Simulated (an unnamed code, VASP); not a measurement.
**Two plane-wave programs on Si5Mo**

INCAR

```
PREC = Accurate ; ENCUT = 600
EDIFF = 1E-7 ; ISMEAR = 0
SIGMA = 0.1 ; LREAL = F
LASPH = T ; NELM = 60
ALGO = Normal ; ISIF = 3
LWAVE = F ; LCHARG = F
GGA = PE ; IBRION = 2
NSW = 90 ; EDIFFG = -0.04
```

The input KPOINTS:

```
regular mesh
0
Gamma
  6 6 4
```

The input POSCAR:

```
Si5Mo
1.0
    5.0673714700      0.0000000000      0.0000000000
   -2.5336857400      4.3884724300      0.0000000000
    0.0000000000      0.0000000000      4.2633013400
Si Mo
5 1
Direct
    0.5000000000      0.0000000000      0.0000000000
    0.0000000000      0.5000000000      0.0000000000
    0.5000000000      0.5000000000      0.0000000000
    0.3333333300      0.6666666700      0.0000000000
    0.6666666700      0.3333333300      0.0000000000
    0.0000000000      0.0000000000      0.5000000000
```

Input for the unnamed code:

```yaml
crystal:
  lattice:
    - [5.06737147, 0.0, 0.0]
    - [-2.53368574, 4.38847243, 0.0]
    - [0.0, 0.0, 4.26330134]
  atoms:
    - { symbol: Si, position: [0.5, 0.0, 0.0] }
    - { symbol: Si, position: [0.0, 0.5, 0.0] }
    - { symbol: Si, position: [0.5, 0.5, 0.0] }
    - { symbol: Si, position: [0.33333333, 0.66666667, 0.0] }
    - { symbol: Si, position: [0.66666667, 0.33333333, 0.0] }
    - { symbol: Mo, position: [0.0, 0.0, 0.5] }
basis:
  ecutwfc: 420
kpoints:
  mp_grid: { grid: [6, 6, 4] }
hamiltonian:
  xc: pbe
scf:
  occupations: { method: gaussian, width: 0.1 }
  lower_state_search: "off"
output:
  forces: true
  stress: true
  eigenvalues: true
relax:
  adjacent_minimum: "off"
  f_tol: 0.04
  max_steps: 70
  cell: { stress_tol: 0.4 }
```

Alike in both runs: task relaxation of cell and atoms; functional PBE; k mesh 6 × 6 × 4; occupations gaussian, width 0.1 eV; no spin polarisation.

|  | VASP | unnamed code |
| --- | --- | --- |
| version | VASP 6.6.1 | unnamed code |
| potentials or method | VASP PAW PBE potentials, release 64 (Si, Mo_sv) | scalar-relativistic, plane waves, PAW |
| plane-wave cutoff (eV) | 600 | 420 |
| valence electrons in the cell | 34 | 34 |

```tsv
	VASP	unnamed code	unnamed code less VASP
gap on the k mesh at the Fermi level, each at its own relaxed structure (eV)	none	none	-
relaxed volume (Å³/atom)	23.21	23.55	+0.337
relaxed length of the cell vector where the two differ most in proportion (Å)	8.297	8.357	+0.0604
```

A gap of «none» marks a metal or a gap that the smearing closes.

The k mesh is coarse, so the values compare programs but aren't converged. Noted on VASP's run: the volume moved by over 15 %.

Time and hardware:

- unnamed code: 103 s of wall time on 1 thread of an Intel Xeon at 2.7 GHz, started by `dft run input.yaml --threads 1 --pin off --max-ram 2560MiB --backend cpu --events-out ev --progress --plain --runs-dir out`.

Each time is that of a single run on a shared host, so it is rough. The unnamed code's time covers its whole relaxation, of 25 steps. The unnamed code was a development build.
